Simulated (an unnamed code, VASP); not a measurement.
# Two plane-wave programs on MgSe

```
Mg Se
1.0
     0.00000    2.93885    2.93885
     2.93885    0.00000    2.93885
     2.93885    2.93885    0.00000
Mg Se
1 1
Direct
  0.00000 0.00000 0.00000
  0.25000 0.25000 0.25000
```

Alike in both runs: task single point; functional PBEsol; k mesh 6 × 6 × 6; non-collinear spin, spin-orbit coupling.

|  | VASP | unnamed code |
| --- | --- | --- |
| version | VASP 6.6.1 | unnamed code |
| potentials or method | VASP PAW PBE potentials, release 64 (Mg, Se), cutoff 600 eV | plane waves, PAW |
| occupations | gaussian, width 0.01 eV | fixed |
| valence electrons in the cell | 8 | 26 |

```tsv
	VASP	unnamed code	unnamed code less VASP
net moment per atom (μB)	0.00	0.00	0.000
```

VASP's potentials were made for PBE, not for PBEsol, and the unnamed code warns of the same on its side. VASP's potentials hold 8 valence electrons a cell and the unnamed code's 26, so a difference there can come from the potentials and not from the codes.

How long it took:

- unnamed code: 2.8 s of wall time on 4 threads of an Intel Xeon Platinum 8488C (Sapphire Rapids), started by `dft run input.yaml --threads 4 --pin off --max-ram 10240MiB --backend cpu --events-out ev --progress --plain --runs-dir out`.

Each run was timed once on a shared host, so it is rough. A time includes anything else that the run computed. The unnamed code was a development build.
